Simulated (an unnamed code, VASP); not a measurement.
## One calculation of ZrC, two programs

The input INCAR:

```
SYSTEM = ZrC
  ALGO = Normal
  EDIFF = 1E-8
  ENCUT = 520
  GGA = PE
  GGA_COMPAT = .FALSE.
  ISIF = 2
  ISMEAR = -1
  IVDW = 12
  LASPH = .TRUE.
  LCHARG = .FALSE.
  LEFG = .TRUE.
  LREAL = .FALSE.
  LWAVE = .FALSE.
  NBANDS = 15
  NELM = 120
  PREC = Accurate
  SIGMA = 0.05
```

KPOINTS

```
k-points
0
G
  12 12 12
  0 0 0
```

File POSCAR:

```
ZrC
1.0
    0.0000000000      2.3650000000      2.3650000000
    2.3650000000      0.0000000000      2.3650000000
    2.3650000000      2.3650000000      0.0000000000
Zr C
1 1
Direct
    0.5000000000      0.5000000000      0.5000000000
    0.0000000000      0.0000000000      0.0000000000
```

Input for the unnamed code:

```yaml
crystal:
  lattice:
    - [0.0, 2.365, 2.365]
    - [2.365, 0.0, 2.365]
    - [2.365, 2.365, 0.0]
  atoms:
    - { symbol: Zr, position: [0.5, 0.5, 0.5] }
    - { symbol: C, position: [0.0, 0.0, 0.0] }
kpoints:
  mp_grid: { grid: [12, 12, 12] }
scf:
  occupations: { method: fermi_dirac, width: 0.05 }
hamiltonian:
  xc: pbe
  pseudopotentials: { kind: paw }
  dispersion: d3bj
output:
  forces: true
  stress: true
  populations: true
  efg: { quadrupole_moments_barn: { Zr: -0.176 }, contact_densities: true }
```

Alike in both runs: task electric field gradients; functional PBE; dispersion D3(BJ); k mesh 12 × 12 × 12; occupations fermi-dirac, width 0.05 eV; no spin polarisation.

|  | VASP | unnamed code |
| --- | --- | --- |
| version | VASP 6.6.1 | unnamed code |
| potentials or method | VASP PAW PBE potentials, release 64 (Zr_sv, C) | plane-wave PAW, scalar-relativistic |
| plane-wave cutoff (eV) | 520 | 420 |
| valence electrons in the cell | 16 | 16 |

The unnamed code gave:

| Quantity | Value |
| --- | --- |
| pressure (GPa) | -7.8 |

Which values does VASP return?

Pressure (GPa): -7.6.

How long it took:

- unnamed code: 2.8 s of wall time on 1 thread of an Arm Neoverse V2, started by `dft run input.yaml --threads 1 --pin off --max-ram 3072MiB --backend cpu --events-out ev --progress --plain --runs-dir out`.

Each run was timed once on a shared host, so it is rough. A time includes anything else that the run computed. The unnamed code was a development build.
